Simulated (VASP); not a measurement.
# Ga: electric field gradients with PBE

Crystal: Ga.

```
Ga
1.0
     2.27790   -3.86062    0.00000
     2.27790    3.86062    0.00000
     0.00000    0.00000    4.51670
Ga
4
Direct
  0.15250 0.84750 0.07850
  0.65250 0.34750 0.42150
  0.84750 0.15250 0.92150
  0.34750 0.65250 0.57850
```

This cell differs from its parent crystal: equal xx and yy strain of +1 %.

| Quantity | Value |
| --- | --- |
| Program | VASP 6.6.1 |
| Task | electric field gradients |
| Functional | PBE |
| Potentials or basis | VASP PAW PBE potentials, release 64 (Ga_d) |
| Cutoff | 400 eV |
| k mesh | 9 × 9 × 8 |
| Occupations | fermi-dirac, width 0.05 eV |
| Spin | no spin polarisation |
| Dipole correction | no |
| Further INCAR settings | ALGO = Normal; EDIFF = 1e-08; NBANDS = 34 |

| Item | Value |
| --- | --- |
| Pressure | 0.8 GPa |
| Largest force | 0.395 eV/Å |
| Band gap on the k mesh | zero (bands 26 and 27 overlap by 1.28 eV) |
| Largest electric field gradient by atom | Ga -50.5 V/Å² |

Forces on the atoms (eV/Å):
```
Ga   0.000 -0.382  0.099
Ga   0.000 -0.382 -0.099
Ga   0.000  0.382 -0.099
Ga   0.000  0.382  0.099
```

Stress tensor (GPa, compression positive):
```
0.39 0.00 0.00
0.00 1.80 0.00
0.00 0.00 0.30
```

Levels at points of the mesh, in eV from the Fermi level:
```
           k point  band 24  band 25  band 26  band 27  band 28  band 29
(0.00, 0.00, 0.00)    -1.80    -1.56    -0.88     0.87     0.93     0.94
(0.00, 0.00, 0.50)    -0.27    -0.06    -0.06     0.13     0.13     2.12
```

Electric field gradients, principal values (V/Å²):
```
atom   least  middle  greatest (by size)
1 Ga  20.998  29.456             -50.454
2 Ga  20.998  29.456             -50.454
3 Ga  20.998  29.456             -50.454
4 Ga  20.998  29.456             -50.454
```

It took 5.4 min on 1 thread of Oxide Virtual Turin-like Processor, with other jobs on the host, peak memory 0.25 GiB.

Caveat: the cell differs from its parent crystal (equal xx and yy strain of +1 %); without QUAD_EFG the Cq values of the log hold for a quadrupole moment of 1 mb, not for the nuclei.
